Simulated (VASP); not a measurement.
Wanted: the native input for a VASP 6.6.1 run.

```
Task                   : single point
Functional             : PBE
Potentials or basis    : VASP PAW PBE potentials, release 64 (Pt, I)
Cutoff                 : 500 eV
k mesh                 : 4 × 4 × 4
Occupations            : fermi-dirac, width 0.0389 eV
Spin                   : no spin polarisation
Dipole correction      : no
Further INCAR settings : ALGO = Normal; EDIFF = 1e-06; NBANDS = 36
```

The structure of Pt2I lies in POSCAR:

```
Pt2I
1.0
    0.0000000000      4.1952980000      4.1952980000
    4.1952980000      0.0000000000      4.1952980000
    4.1952980000      4.1952980000      0.0000000000
Pt I
4 2
Direct
    0.6250000000      0.6250000000      0.6250000000
    0.1250000000      0.6250000000      0.6250000000
    0.6250000000      0.6250000000      0.1250000000
    0.6250000000      0.1250000000      0.6250000000
    0.0000000000      0.0000000000      0.0000000000
    0.2500000000      0.2500000000      0.2500000000
```

One way to write it, as run:

INCAR

```
PREC = Accurate
ENCUT = 500
EDIFF = 1E-6
ISMEAR = -1
SIGMA = 0.0389
LREAL = False
LASPH = True
NELM = 120
ALGO = Normal
ISIF = 2
LWAVE = False
LCHARG = True
GGA = PE
LELF = True
LVHAR = True
NBANDS = 36
GGA_COMPAT = False
```

KPOINTS

```
regular mesh
0
Gamma
  4 4 4
```

Potentials or basis: VASP PAW PBE potentials, release 64 (Pt, I).

Command:

```sh
$ cat potpaw_PBE.64/Pt/POTCAR potpaw_PBE.64/I/POTCAR > POTCAR
$ mpirun -np 1 vasp_std > vasp.out
```

Results of the run:

```
Pressure               : -14.1 GPa
Band gap on the k mesh : zero (bands 27 and 28 overlap by 0.85 eV)
```

Caveat: the cell stands under tension; spin-orbit coupling is left out, which moves the levels of the heavy elements.

Run time: 88 s on 1 thread of Intel Xeon 8481C, on a shared host, peak memory 0.32 GiB.
